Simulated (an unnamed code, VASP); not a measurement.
## One calculation of B2N, two programs

INCAR

```
  PREC = Accurate
  ENCUT = 600
  EDIFF = 1E-6
  ISMEAR = 0
  SIGMA = 0.1
  LREAL = False
  LASPH = True
  NELM = 200
  ALGO = Normal
  ISIF = 2
  LWAVE = False
  LCHARG = False
  ISPIN = 2
  MAGMOM = 0 0 0 0 1 1
  LORBIT = 11
  GGA = PE
  NBANDS = 24
  GGA_COMPAT = False
```

Contents of KPOINTS:

```
regular mesh
0
Gamma
  8 8 4
```

POSCAR

```
B2N
1.0
    1.2234643059     -7.2656827027      0.0000000000
    1.2234643059      7.2656827027      0.0000000000
    0.0000000000      0.0000000000      4.0678780324
B N
4 2
Direct
    0.7100086472      0.2899913528      0.0000000000
    0.0587411556      0.9412588444      0.0000000000
    0.2899913528      0.7100086472      0.0000000000
    0.9412588444      0.0587411556      0.0000000000
    0.6118805911      0.3881194089      0.0000000000
    0.3881194089      0.6118805911      0.0000000000
```

Input for the unnamed code:

```yaml
crystal:
  lattice:
    - [1.2234643059, -7.2656827027, 0.0]
    - [1.2234643059, 7.2656827027, 0.0]
    - [0.0, 0.0, 4.0678780324]
  atoms:
    - { symbol: B, position: [0.7100086472, 0.2899913528, 0.0] }
    - { symbol: B, position: [0.0587411556, 0.9412588444, 0.0] }
    - { symbol: B, position: [0.2899913528, 0.7100086472, 0.0] }
    - { symbol: B, position: [0.9412588444, 0.0587411556, 0.0] }
    - { symbol: "N", position: [0.6118805911, 0.3881194089, 0.0], spin: 1.0 }
    - { symbol: "N", position: [0.3881194089, 0.6118805911, 0.0], spin: 1.0 }
basis:
  ecutwfc: 420
kpoints:
  mp_grid: { grid: [8, 8, 4] }
hamiltonian:
  xc: pbe
scf:
  occupations: { method: gaussian, width: 0.1 }
  lower_state_search: "off"
output:
  forces: true
  stress: true
  eigenvalues: true
  populations: true
magnetization:
  spin_polarized: true
```

Alike in both runs: task single point; functional PBE; k mesh 8 × 8 × 4; occupations gaussian, width 0.1 eV; collinear spin.

|  | VASP | unnamed code |
| --- | --- | --- |
| version | VASP 6.6.1 | unnamed code |
| potentials or method | VASP PAW PBE potentials, release 64 (B, N) | scalar-relativistic, plane waves, PAW |
| plane-wave cutoff (eV) | 600 | 420 |
| valence electrons in the cell | 22 | 22 |

|  | VASP | unnamed code | unnamed code less VASP |
| --- | --- | --- | --- |
| gap on the k mesh at the Fermi level (eV) | none | none | - |
| pressure (GPa) | 1.5 | 1.5 | +0.07 |
| traceless stress, the component that is largest in VASP (GPa) | 5.17 | 5.10 | -0.079 |
| rms of the force components (eV/Å) | 0.312 | 0.308 | -0.0036 |
| net moment per atom (μB) | 0.00 | 0.00 | 0.000 |

Atom by atom the forces differ by 0.009 eV/Å (rms over components). A gap of «none» marks a metal or a gap that the smearing closes. With one functional, cell and mesh, what is left measures potentials, basis and numerics. The unnamed code's warnings: seeded moment not kept.

The k mesh is coarse, so the values compare programs but aren't converged.

How long it took:

- unnamed code: 6.3 s of wall time on 1 thread of an AMD EPYC 9R45 (Zen 5), started by `dft run input.yaml --threads 1 --pin off --max-ram 2560MiB --backend cpu --events-out ev --progress --plain --runs-dir out`.

Each time is that of a single run on a host shared with other jobs, which can slow it. A time includes anything else that the run computed. The unnamed code was a development build. These times show the scale of the cost.
